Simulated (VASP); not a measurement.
Wanted: the native input for a VASP 6.6.1 run.

```yaml
Task: single point
Functional: PBEsol
Potentials_or_basis: VASP PAW PBE potentials, release 64 (Ca_sv)
Cutoff: 500 eV
k_mesh: 8 × 8 × 2
Occupations: fermi-dirac, width 0.1 eV
Spin: no spin polarisation
Dipole_correction: no
Further_INCAR_settings: ALGO = Normal; EDIFF = 1e-06; NBANDS = 17
```

The structure of Ca lies in POSCAR:

```
Ca
1.0
    3.4832870000      0.0000000000      0.0000000000
   -1.7416440000      3.0166150000      0.0000000000
    0.0000000000      0.0000000000     16.6860650000
Ca
2
Direct
    0.0000000000      0.0000000000      0.3273930000
    0.0000000000      0.0000000000      0.6726070000
```

These files were run (other wordings do the same):

INCAR

```
SYSTEM = Ca
  PREC = Accurate
  ENCUT = 500
  EDIFF = 1E-6
  ISMEAR = -1
  SIGMA = 0.1
  LREAL = .FALSE.
  LASPH = .TRUE.
  NELM = 120
  ALGO = Normal
  ISIF = 2
  LWAVE = .FALSE.
  LCHARG = .FALSE.
  GGA = PS
  NBANDS = 17
  GGA_COMPAT = .FALSE.
```

KPOINTS

```
Automatic mesh
0
G
  8 8 2
  0 0 0
```

Potentials or basis: VASP PAW PBE potentials, release 64 (Ca_sv).

Run with:

```bash
$ cat potpaw_PBE.64/Ca_sv/POTCAR > POTCAR
$ mpirun -np 1 vasp_std > vasp.out
```

It gave:

| Quantity | Value |
| --- | --- |
| Largest force | 0.156 eV/Å |
| Band gap on the k mesh | zero (bands 10 and 11 overlap by 0.97 eV) |

Caveat: there is no dipole correction, which matters where the two faces differ; the PAW data sets were made with another functional, which shifts forces and pressure a little.

Run time: 110 s on 1 thread of Intel Xeon 8481C (shared host), peak memory 0.3 GiB.
